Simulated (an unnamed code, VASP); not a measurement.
**One calculation of BaTiO3, two programs**

The input INCAR:

```
PREC = Accurate
ENCUT = 1000
EDIFF = 1E-8
ISMEAR = -1
SIGMA = 0.02
LREAL = False
LASPH = True
NELM = 120
ALGO = Normal
ISIF = 2
LWAVE = False
LCHARG = False
GGA = PE
LEFG = True
NBANDS = 28
GGA_COMPAT = False
```

KPOINTS

```
regular mesh
0
Gamma
  8 8 8
```

Contents of POSCAR:

```
BaTiO3
1.0
    3.9998000000      0.0000000000      0.0000000000
    0.0000000000      3.9998000000      0.0000000000
    0.0000000000      0.0000000000      4.0180000000
Ba Ti O
1 1 3
Direct
    0.0000000000      0.0000000000      0.0000000000
    0.5000000000      0.5000000000      0.4820000000
    0.5000000000      0.5000000000      0.0160000000
    0.5000000000      0.0000000000      0.5150000000
    0.0000000000      0.5000000000      0.5150000000
```

Input for the unnamed code:

```yaml
crystal:
  lattice:
    - [3.9998, 0.0, 0.0]
    - [0.0, 3.9998, 0.0]
    - [0.0, 0.0, 4.018]
  atoms:
    - { symbol: Ba, position: [0.0, 0.0, 0.0] }
    - { symbol: Ti, position: [0.5, 0.5, 0.482] }
    - { symbol: O, position: [0.5, 0.5, 0.016] }
    - { symbol: O, position: [0.5, 0.0, 0.515] }
    - { symbol: O, position: [0.0, 0.5, 0.515] }
kpoints:
  mp_grid: { grid: [8, 8, 8] }
scf:
  occupations: { method: fermi_dirac, width: 0.02 }
hamiltonian:
  xc: pbe
  pseudopotentials: { kind: paw }
output:
  forces: true
  stress: true
  populations: true
  efg:
    quadrupole_moments_barn: { Ba: 0.236, Ti: 0.247, O: -0.02558 }
    contact_densities: true
```

Alike in both runs: task electric field gradients; functional PBE; k mesh 8 × 8 × 8; occupations fermi-dirac, width 0.02 eV; no spin polarisation.

|  | VASP | unnamed code |
| --- | --- | --- |
| version | VASP 6.6.1 | unnamed code |
| potentials or method | VASP PAW PBE potentials, release 64 (Ba_sv, Ti_sv, O_h) | plane-wave PAW, scalar-relativistic |
| plane-wave cutoff (eV) | 1000 | 420 |
| valence electrons in the cell | 40 | 40 |

|  | VASP | unnamed code | unnamed code less VASP |
| --- | --- | --- | --- |
| gap on the k mesh at the Fermi level (eV) | 1.78 | 1.84 | +0.061 |
| rms of the force components (eV/Å) | 0.104 | 0.109 | +0.0042 |
| size of Vzz on the site where it differs most (V/Å²) | 16.5 | 17.3 | +0.77 |

Atom by atom the forces differ by 0.012 eV/Å (rms over components).

Neither program's run includes spin-orbit coupling.

Time and hardware:

- unnamed code: 13 s of wall time on 1 thread of an Intel Xeon Platinum 8488C (Sapphire Rapids), started by `dft run input.yaml --threads 1 --pin off --max-ram 3072MiB --backend cpu --events-out ev --progress --plain --runs-dir out`.

Each time is that of a single run on a shared host, so it is rough. A run may also have computed things that aren't shown. The unnamed code was a development build. These times show the scale of the cost.
